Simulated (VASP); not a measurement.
# C19O in VASP: further runs

The runs below take C19O through single point, with LDA.

All numbers are computed with VASP 6.6.1; they aren't measurements. Logs are shortened: lines on timing, memory, paths and dates and some standing lists are left out, and cuts for length are marked.

**1. The cell of the first run**

The cell holds a slab with vacuum, 20 atoms: a = 7.398 Å, b = 7.398 Å, c = 12.000 Å, α = 90.00°, β = 90.00°, γ = 120.00°.

**2. Single point, LDA**

INCAR

```
PREC = Accurate
ENCUT = 1000
EDIFF = 1E-6
ISMEAR = 0
SIGMA = 0.05
LREAL = Auto
LASPH = True
NELM = 120
ALGO = Normal
ISIF = 2
LWAVE = False
LCHARG = False
NBANDS = 57
GGA_COMPAT = False
NELMDL = -8
```

KPOINTS

```
regular mesh
0
Gamma
  2 2 1
```

POSCAR

```
C19O
1.0
    7.3980000000      0.0000000000      0.0000000000
   -3.6990000000      6.4068560000      0.0000000000
    0.0000000000      0.0000000000     12.0000000000
C O
19 1
Direct
    0.0111289400      0.0039396859      0.0703036667
    0.2320361868      0.1143965152      0.0700615000
    0.0111868488      0.3352304157      0.0704202500
    0.2319769905      0.4456179443      0.0704428333
    0.0090757741      0.6685357061      0.0701305833
    0.2340276012      0.7810433074      0.0697127500
    0.3444443700      0.0018644090      0.0695174167
    0.5653331767      0.1123365345      0.0699584167
    0.3424393506      0.3352193338      0.0703747500
    0.5674220191      0.4476748034      0.0703912500
    0.3444252786      0.6706083296      0.0702901667
    0.5653570053      0.7810603204      0.0704536667
    0.6757653545      0.0018889140      0.0703348333
    0.9007486027      0.1143933936      0.0704580000
    0.6778028091      0.3372641745      0.0702361667
    0.8986611188      0.4476936894      0.0703444167
    0.6778385534      0.6685367987      0.0704905000
    0.8986421269      0.7789603824      0.0702920833
    0.4763285120      1.0041544558      0.3174738333
    0.3528171278      0.8360159804      0.3306043333
```

Potentials or basis: VASP PAW LDA potentials, release 64 (C_h, O_h).

Started as:

```
> cat potpaw_LDA.64/C_h/POTCAR potpaw_LDA.64/O_h/POTCAR > POTCAR
> mpirun -np 1 vasp_std > vasp.out
```

OUTCAR:

```text
PREC = Accurate
   ENCUT = 1000
   EDIFF = 1E-6
   ISMEAR = 0
   LREAL = Auto
   LASPH = True
   NELM = 120
   ISIF = 2
   NELMDL = -8

 ion  position               nearest neighbor table
   1  0.011  0.004  0.070-  14 1.41   2 1.42  18 1.44
   2  0.232  0.114  0.070-   9 1.41   1 1.42   7 1.44
   3  0.011  0.335  0.070-   4 1.41  14 1.41  16 1.44
   4  0.232  0.446  0.070-   3 1.41   9 1.42  11 1.44
   5  0.009  0.669  0.070-  16 1.41  18 1.42   6 1.44
   6  0.234  0.781  0.070-   7 1.41  11 1.41   5 1.44
[... 10 lines left out ...]
  17  0.678  0.669  0.070-  18 1.41  10 1.42  12 1.44
  18  0.899  0.779  0.070-  17 1.41   5 1.42   1 1.44
  19  0.476  0.004  0.317-  20 1.13
  20  0.353  0.836  0.331-  19 1.13

  LATTYP: Found a hexagonal cell.
 ALAT       =     7.3980000000
 C/A-ratio  =     1.6220600162

  Lattice vectors:

 A1 = (   7.3980000000,   0.0000000000,   0.0000000000)
 A2 = (  -3.6990000000,   6.4068560000,   0.0000000000)
 A3 = (   0.0000000000,   0.0000000000,  12.0000000000)

Analysis of symmetry for initial positions (statically):
=====================================================================
 Subroutine PRICEL returns:
 Original cell was already a primitive cell.

 Routine SETGRP: Setting up the symmetry group for a
 hexagonal supercell.

 Subroutine GETGRP returns: Found  1 space group operations
 (whereof  1 operations were pure point group operations)
 out of a pool of 24 trial point group operations.

The static configuration has the point symmetry C_1 .

Analysis of symmetry for dynamics (positions and initial velocities):
=====================================================================
 Subroutine PRICEL returns:
 Original cell was already a primitive cell.

 Routine SETGRP: Setting up the symmetry group for a
 hexagonal supercell.

 Subroutine GETGRP returns: Found  1 space group operations
 (whereof  1 operations were pure point group operations)
 out of a pool of 24 trial point group operations.

The dynamic configuration has the point symmetry C_1 .

 Subroutine INISYM returns: Found  1 space group operations
 (whereof  1 operations are pure point group operations),
 and found     1 'primitive' translations

----------------------------------------------------------------------------------------

                                     Primitive cell

  volume of cell :     568.7750

  direct lattice vectors                    reciprocal lattice vectors
     7.398000000  0.000000000  0.000000000     0.135171668  0.078041398  0.000000000
    -3.699000000  6.406856000  0.000000000     0.000000000  0.156082796  0.000000000
     0.000000000  0.000000000 12.000000000     0.000000000  0.000000000  0.083333333

  length of vectors
     7.398000000  7.398000054 12.000000000     0.156082797  0.156082796  0.083333333

  position of ions in fractional coordinates (direct lattice)
     0.011128940  0.003939686  0.070303667
     0.232036187  0.114396515  0.070061500
     0.011186849  0.335230416  0.070420250
     0.231976991  0.445617944  0.070442833
     0.009075774  0.668535706  0.070130583
     0.234027601  0.781043307  0.069712750
[... 12 lines left out ...]
     0.476328512  0.004154456  0.317473833
     0.352817128  0.836015980  0.330604333

  ion indices of the primitive-cell ions
   primitive index   ion index
                 1           1
                 2           2
                 3           3
                 4           4
                 5           5
                 6           6
[... 12 lines left out ...]
                19          19
                20          20

----------------------------------------------------------------------------------------

 KPOINTS: regular mesh

Automatic generation of k-mesh.
 Grid dimensions read from file:
 generate k-points for:    2    2    1

 Generating k-lattice:

  Cartesian coordinates                     Fractional coordinates (reciprocal lattice)
     0.067585834  0.039020699  0.000000000     0.500000000  0.000000000  0.000000000
     0.000000000  0.078041398  0.000000000     0.000000000  0.500000000  0.000000000
     0.000000000  0.000000000  0.083333333     0.000000000  0.000000000  1.000000000

  Length of vectors
     0.078041399  0.078041398  0.083333333

  Shift w.r.t. Gamma in fractional coordinates (k-lattice)
     0.000000000  0.000000000  0.000000000

 Subroutine IBZKPT returns following result:
 ===========================================

 Found      4 irreducible k-points:

 Following reciprocal coordinates:
            Coordinates               Weight
  0.000000  0.000000  0.000000      1.000000
  0.500000  0.000000  0.000000      1.000000
  0.000000  0.500000  0.000000      1.000000
  0.500000  0.500000  0.000000      1.000000
   k-points           NKPTS =      4   k-points in BZ     NKDIM =      4   number of bands    NBANDS=     57
   number of dos      NEDOS =    301   number of ions     NIONS =     20
   total plane-waves  NPLWV = 806400
[... 27 lines left out ...]
   NUPDOWN=      -1.0000    fix difference up-down
   EMIN   =  10.00;   EMAX   =-10.00  energy-range for DOS
   EFERMI =   0.00;   METHOD = LEGACY
   ISMEAR =     0;   SIGMA  =   0.05  broadening in eV -4-tet -1-fermi 0-gaus
   EFERMI_NEDOS =   21; number of points for ismear=-14 and -15
   IALGO  =     38    algorithm
   IMIX   =      4    mixing-type and parameters
     AMIX     =   0.40;   BMIX     =  1.00
     AMIX_MAG =   1.60;   BMIX_MAG =  1.00
  volume/ion in A,a.u.               =      28.44       191.91
  Fermi-wavevector in a.u.,A,eV,Ry     =   0.858419  1.622176 10.025902  0.736883
  Thomas-Fermi vector in A             =   1.975621
   LORBIT       =      0    0 simple, 1 ext, 2 COOP (PROOUT), +10 PAW based schemes
   GGA     = CA    functional components
   LHFCALC =     F    Hartree Fock is set to
   AEXX    =    0.0000 exact exchange contribution
   IVDW    =     0    specifies the selected vdW correction
   LEPSILON=     F    determine dielectric tensor
   LRPA    =     F    only Hartree local field effects (RPA)
 non-spin polarized calculation
 Gauss-broadening in eV      SIGMA  =   0.05
  energy-cutoff  :     1000.00
  volume of cell :      568.78
 maximum number of plane-waves:     40810
 NGX is ok and might be reduce to    80

 number of electron      81.9999999 magnetization

 Free energy of the ion-electron system (eV)
  ---------------------------------------------------
  ext. energy  EPLUGINS =         0.00000000
  ---------------------------------------------------
  free energy    TOTEN  =      -197.09085076 eV

  energy without entropy =     -197.09063119  energy(sigma->0) =     -197.09074097

 E-fermi :  -1.5411     XC(G=0):  -4.2907

 val. band max:       -1.6474512607   @ k =   0.0000   0.0000   0.0000
 cond. band min:      -1.4339186496   @ k =   0.0000   0.0000   0.0000
 fundamental gap:      0.2135326111
 Fermi energy:        -1.5410740879

 k-point     1 :       0.0000    0.0000    0.0000
  band No.  band energies     occupation
      1     -26.1389      2.00000
      2     -20.8304      2.00000
      3     -18.3578      2.00000
      4     -18.3429      2.00000
      5     -18.2229      2.00000
      6     -18.2184      2.00000
[... 45 lines left out ...]
     52       3.4398      0.00000
     53       3.4467      0.00000

 k-point     2 :       0.5000    0.0000    0.0000
  band No.  band energies     occupation
      1     -26.1389      2.00000
      2     -20.1846      2.00000
      3     -20.1770      2.00000
      4     -18.9422      2.00000
      5     -18.8504      2.00000
      6     -16.4599      2.00000
[... 45 lines left out ...]
     52       4.1050      0.00000
     53       4.3994      0.00000

 k-point     3 :       0.0000    0.5000    0.0000
  band No.  band energies     occupation
      1     -26.1389      2.00000
      2     -20.1867      2.00000
      3     -20.1749      2.00000
      4     -18.9422      2.00000
      5     -18.8504      2.00000
      6     -16.4606      2.00000
[... 45 lines left out ...]
     52       4.0073      0.00000
     53       4.4150      0.00000

 k-point     4 :       0.5000    0.5000    0.0000
  band No.  band energies     occupation
      1     -26.1389      2.00000
      2     -20.1830      2.00000
      3     -20.1786      2.00000
      4     -18.9428      2.00000
      5     -18.8497      2.00000
      6     -16.4607      2.00000
[... 45 lines left out ...]
     52       4.1950      0.00000
     53       4.2663      0.00000
 [bands above 53 left out]

------------------------ aborting loop because EDIFF is reached ----------------------------------------

  FORCE on cell =-STRESS in cart. coord.  units (eV):
  Direction    XX          YY          ZZ          XY          YZ          ZX
  --------------------------------------------------------------------------------------
  -------------------------------------------------------------------------------------
  Total       -9.2947325     -9.1398083     -0.1116190      0.0452729     -0.0106871      0.0518363
  in kB      -26.1822487    -25.7458441     -0.3144185      0.1275289     -0.0301043      0.1460172
  external PRESSURE =     -17.4141704 kB  Pullay stress =       0.0000000 kB

 VOLUME and BASIS-vectors are now :
 -----------------------------------------------------------------------------
  energy-cutoff  :     1000.00
  volume of cell :      568.78
      direct lattice vectors                 reciprocal lattice vectors
     7.398000000  0.000000000  0.000000000     0.135171668  0.078041398  0.000000000
    -3.699000000  6.406856000  0.000000000     0.000000000  0.156082796  0.000000000
     0.000000000  0.000000000 12.000000000     0.000000000  0.000000000  0.083333333

 POSITION                                       TOTAL-FORCE (eV/Angst)
 -----------------------------------------------------------------------------------
      0.06776      0.02524      0.84364        -0.013935     -0.003401      0.000286
      1.29345      0.73292      0.84074         0.001267      0.009609     -0.000125
     -1.15726      2.14777      0.84504        -0.001050      0.012774      0.000066
      0.06782      2.85501      0.84531        -0.013595      0.003446      0.000289
     -2.40577      4.28321      0.84157         0.010230     -0.012028      0.000447
     -1.15774      5.00403      0.83655        -0.000771     -0.014979      0.000805
[... 12 lines left out ...]
      3.50851      0.02662      3.80969         0.059964      0.219026     -0.032125
     -0.48228      5.35623      3.96725        -0.039940     -0.211498      0.025600
 -----------------------------------------------------------------------------------
    total drift:                                0.000542     -0.000998      0.002772

  FREE ENERGIE OF THE ION-ELECTRON SYSTEM (eV)
  ---------------------------------------------------
  free  energy   TOTEN  =      -197.0908507559 eV

  energy  without entropy=     -197.0906311877  energy(sigma->0) =     -197.09074097
```

It took 25 min on 1 thread of Intel Xeon Platinum 8259CL at 2.50GHz (Skylake/Cascade Lake), shared host; peak memory 1 GiB.

What came out:

| Property | Result |
| --- | --- |
| Free energy | -197.0909 eV |
| Largest force | 0.229 eV/Å |
| Band gap on the k mesh | 0.21 eV |

Forces on the atoms (eV/Å):
```
C   -0.014 -0.003  0.000
C    0.001  0.010  0.000
C   -0.001  0.013  0.000
C   -0.014  0.003  0.000
C    0.010 -0.012  0.000
C   -0.001 -0.015  0.001
C    0.012  0.015  0.000
C   -0.029  0.003  0.001
C    0.007 -0.008  0.000
C    0.003 -0.012  0.000
C   -0.011 -0.004  0.000
C    0.005  0.007  0.000
C    0.018 -0.012  0.000
C    0.002 -0.013  0.001
C   -0.008  0.000  0.000
C    0.007  0.008  0.001
C    0.006  0.012  0.000
C   -0.015  0.002  0.000
C    0.060  0.219 -0.032
O   -0.040 -0.211  0.026
```

Caveat: the k points lie up to 0.49 Å⁻¹ apart; there is no dipole correction, which matters where the two faces differ.

**3. Single point, LDA**

INCAR

```
PREC     = Accurate       # precision mode
ENCUT    = 1000           # plane-wave cutoff, eV
EDIFF    = 1E-6           # SCF threshold, eV
ISMEAR   = 0              # smearing method
SIGMA    = 0.05           # smearing width, eV
LREAL    = Auto         
LASPH    = T              # aspherical terms in the spheres
NELM     = 120            # most SCF steps
ALGO     = Normal         # electronic algorithm
ISIF     = 2              # what is computed and relaxed
LWAVE    = F              # write WAVECAR
LCHARG   = F              # write CHGCAR
NBANDS   = 57             # bands
GGA_COMPAT= F            
NELMDL   = -8
```

KPOINTS

```
Automatic mesh
0
Gamma
  2 2 1
```

POSCAR

```
C19O
1.0
    7.3980000000      0.0000000000      0.0000000000
   -3.6990000000      6.4068560000      0.0000000000
    0.0000000000      0.0000000000     12.0000000000
C O
19 1
Direct
    0.0079389642      0.0073621133      0.0717548333
    0.2289970490      0.1179367852      0.0716674167
    0.0081418895      0.3386898348      0.0717983333
    0.2287875058      0.4490608186      0.0719122500
    0.0060240314      0.6718999147      0.0717755000
    0.2309925956      0.7844404494      0.0716049167
    0.3415634363      0.0055204924      0.0714378333
    0.5622758339      0.1158249850      0.0712864167
    0.3393768021      0.3386189732      0.0717703333
    0.5643681440      0.4510788131      0.0717574167
    0.3413225432      0.6740941267      0.0718832500
    0.5624306535      0.7847012638      0.0717256667
    0.6727145111      0.0053230477      0.0712905833
    0.8975945024      0.1176834628      0.0716391667
    0.6746875687      0.3407176625      0.0716189167
    0.8957116566      0.4512186633      0.0717815000
    0.6748472882      0.6721076609      0.0718123333
    0.8954809442      0.7823868681      0.0717800833
    0.4520046306      0.9266115861      0.3140209167
    0.2917166876      0.8474763597      0.3526610000
```

Potentials or basis: VASP PAW LDA potentials, release 64 (C_h, O_h).

Started as:

```
> cat potpaw_LDA.64/C_h/POTCAR potpaw_LDA.64/O_h/POTCAR > POTCAR
> mpirun -np 1 vasp_std > vasp.out
```

Run time: 19 min. Hardware: 1 thread of Intel Xeon Platinum 8375C at 2.90GHz (Ice Lake), shared host; peak memory 1 GiB.

Results (log left out):

```
Free energy            : -197.0894 eV
Largest force          : 0.214 eV/Å
Band gap on the k mesh : 0.21 eV
```

Forces in eV/Å, atoms in the order of the input:
```
C   -0.005  0.003  0.001
C    0.007  0.003  0.003
C    0.001  0.013  0.001
C    0.001  0.008  0.000
C    0.004 -0.005  0.001
C   -0.002 -0.008  0.002
C    0.003  0.002 -0.003
C   -0.003 -0.001 -0.005
C    0.002 -0.009  0.002
C   -0.001 -0.002  0.002
C   -0.001  0.001  0.000
C    0.010  0.009 -0.004
C    0.016 -0.013 -0.005
C   -0.005 -0.008 -0.004
C   -0.008  0.004 -0.003
C    0.003  0.007  0.000
C   -0.002  0.010  0.002
C   -0.005  0.009  0.000
C    0.152  0.065 -0.093
O   -0.167 -0.089  0.101
```

Levels at points of the mesh, in eV from the valence-band top:
| k point | band 37 | band 38 | band 39 | band 40 | band 41 | band 42 | band 43 | band 44 | band 45 | band 46 |
| --- | --- | --- | --- | --- | --- | --- | --- | --- | --- | --- |
| (0.00, 0.00, 0.00) | -3.99 | -2.92 | -2.92 | -0.01 | 0.00 | 0.21 | 0.22 | 2.51 | 2.54 | 3.60 |
| (0.50, 0.00, 0.00) | -2.58 | -2.55 | -2.53 | -2.52 | -2.24 | 1.68 | 2.42 | 2.50 | 2.56 | 2.64 |
| (0.00, 0.50, 0.00) | -2.58 | -2.56 | -2.52 | -2.52 | -2.25 | 1.70 | 2.36 | 2.47 | 2.57 | 2.60 |
| (0.50, 0.50, 0.00) | -2.59 | -2.56 | -2.52 | -2.52 | -2.25 | 1.71 | 2.38 | 2.42 | 2.57 | 2.60 |

Caveat: the k points lie up to 0.49 Å⁻¹ apart; there is no dipole correction, which matters where the two faces differ.

**4. Single point, LDA**

INCAR

```
PREC = Accurate
ENCUT = 1000
EDIFF = 1E-6
ISMEAR = 0
SIGMA = 0.05
LREAL = Auto
LASPH = T
NELM = 120
ALGO = Normal
ISIF = 2
LWAVE = F
LCHARG = F
GGA = CA
NBANDS = 57
GGA_COMPAT = F
NELMDL = -8
```

KPOINTS

```
regular mesh
0
Gamma
  2 2 1
```

POSCAR

```
C19O
1.0
    7.3980000000      0.0000000000      0.0000000000
   -3.6990000000      6.4068560000      0.0000000000
    0.0000000000      0.0000000000     12.0000000000
C O
19 1
Direct
    0.0025423924      0.0019969233      0.0739881667
    0.2236485837      0.1125461537      0.0738108333
    0.0028175455      0.3333788055      0.0739770833
    0.2234075692      0.4437199775      0.0739772500
    0.0006292094      0.6665144339      0.0739139167
    0.2255970733      0.7789748981      0.0738120833
    0.3361263599      0.0000853773      0.0736757500
    0.5567703808      0.1103599020      0.0738615000
    0.3339811801      0.3331791756      0.0739558333
    0.5589488831      0.4456685151      0.0739775000
    0.3359539250      0.6687123919      0.0739778333
    0.5569837305      0.7792664608      0.0740180833
    0.6672510343     -0.0002256957      0.0739845833
    0.8922333273      0.1123109369      0.0740057500
    0.6692170173      0.3353407662      0.0739187500
    0.8903401338      0.4458692376      0.0739739167
    0.6694579824      0.6667510554      0.0740400833
    0.8900628876      0.7770419688      0.0740129167
    0.3991467155      0.9109814549      0.3093761667
    0.3013804130      0.9566002420      0.3614081667
```

Started as:

```
> cat potpaw_LDA.64/C_h/POTCAR potpaw_LDA.64/O_h/POTCAR > POTCAR
> mpirun -np 1 vasp_std > vasp.out
```

Wall time 8.6 min (1 thread of Intel Xeon 6975P-C (Granite Rapids), shared host); peak memory 1 GiB.

It converged, with:

```yaml
Free_energy: -197.1057 eV
Largest_force: 0.239 eV/Å
Band_gap_on_the_k_mesh: 0.23 eV
```

Forces on the atoms (eV/Å):
```
C   -0.003  0.000  0.002
C    0.002 -0.005  0.007
C   -0.008 -0.003  0.000
C    0.013  0.010  0.002
C    0.003  0.003  0.003
C   -0.009 -0.005 -0.003
C   -0.007  0.003 -0.011
C    0.004  0.010  0.001
C   -0.003  0.013  0.002
C   -0.011  0.010  0.001
C    0.009 -0.015 -0.003
C    0.011 -0.017 -0.004
C    0.015  0.012 -0.001
C   -0.009 -0.005  0.001
C    0.011 -0.005  0.003
C   -0.001 -0.007  0.001
C   -0.012  0.002  0.000
C   -0.002  0.000  0.001
C    0.187 -0.061 -0.133
O   -0.189  0.062  0.132
```

Levels at points of the mesh, in eV from the valence-band top:
| k point | band 38 | band 39 | band 40 | band 41 | band 42 | band 43 | band 44 | band 45 |
| --- | --- | --- | --- | --- | --- | --- | --- | --- |
| (0.00, 0.00, 0.00) | -2.91 | -2.91 | 0.00 | 0.00 | 0.23 | 0.23 | 2.60 | 2.65 |
| (0.50, 0.00, 0.00) | -2.52 | -2.52 | -2.51 | -2.24 | 1.73 | 2.44 | 2.47 | 2.58 |
| (0.00, 0.50, 0.00) | -2.52 | -2.52 | -2.51 | -2.24 | 1.72 | 2.43 | 2.47 | 2.60 |
| (0.50, 0.50, 0.00) | -2.53 | -2.52 | -2.51 | -2.24 | 1.74 | 2.44 | 2.47 | 2.59 |

Caveat: the k points lie up to 0.49 Å⁻¹ apart; there is no dipole correction, which matters where the two faces differ.

**5. Summary**

| cell | gap on the mesh (eV) | largest force (eV/Å) |
| --- | --- | --- |
| as given, atomic positions A | 0.21 | 0.23 |
| as given, atomic positions B | 0.21 | 0.21 |
| as given, atomic positions C | 0.23 | 0.24 |

Alike in all rows: task single point; level LDA; potentials or basis VASP PAW LDA potentials, release 64 (C_h, O_h); no spin polarisation; k mesh 2 × 2 × 1; cutoff (eV) 1000; smearing gaussian 0.05 eV.

Caveats: all runs use coarse meshes; there is no dipole correction, which matters where the two faces differ.

Absolute energies hang on the potentials; compare differences alone.
